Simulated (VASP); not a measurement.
Cr: single point with PBEsol

Crystal: Cr.

```xyz
1
Lattice="-1.2597 1.2597 1.8895 1.2597 -1.2597 1.8895 1.2597 1.2597 -1.8895" Properties=species:S:1:pos:R:3 pbc="T T T"
Cr    0.0000    0.0000    0.0000
```

This cell differs from its parent crystal: ratio of the length along z to the lengths across it x 1.5, volume and fractional coordinates fixed.

```json
{"Program": "VASP 6.6.1", "Task": "single point", "Functional": "PBEsol", "Potentials or basis": "VASP PAW PBE potentials, release 64 (Cr_pv)", "Cutoff": "520 eV", "k mesh": "26 × 26 × 26", "Occupations": "gaussian, width 0.15 eV", "Spin": "no spin polarisation"}
```

```json
{
  "Pressure": "-11.5 GPa",
  "Band gap on the k mesh": "zero (band 6 reaches 12.53 eV, above the bottom of band 7 at 9.77 eV)"
}
```

Stress tensor (GPa, compression positive):
```
-15.77   0.00   0.00
  0.00 -15.77   0.00
  0.00   0.00  -2.82
```

Levels at points of the mesh, in eV from the Fermi level:
| k point | band 2 | band 3 | band 4 | band 5 | band 6 | band 7 | band 8 | band 9 | band 10 | band 11 |
| --- | --- | --- | --- | --- | --- | --- | --- | --- | --- | --- |
| (0.00, 0.00, 0.00) | -42.28 | -42.28 | -7.53 | -0.81 | -0.28 | -0.28 | 0.91 | 1.53 | 7.43 | 19.77 |
| (0.50, 0.00, 0.00) | -42.45 | -42.36 | -3.93 | -0.87 | -0.33 | 0.77 | 2.33 | 2.55 | 7.42 | 9.21 |
| (0.50, 0.50, 0.00) | -42.66 | -42.58 | -4.13 | -3.30 | 2.36 | 2.55 | 3.00 | 4.08 | 7.43 | 12.62 |
| (0.50, 0.50, 0.50) | -42.52 | -42.52 | -4.12 | -3.20 | 2.43 | 2.71 | 2.73 | 2.73 | 7.43 | 11.32 |

It took 120 s on 1 thread of Intel(R) Xeon(R) Platinum 8488C (Sapphire Rapids) (shared host), peak memory 0.28 GiB.

Caveat: the PAW data sets were made with another functional, which shifts forces and pressure a little; the run has no spin polarisation. Spin polarisation is off, so any magnetic state and its effect on volume and gap are missing.
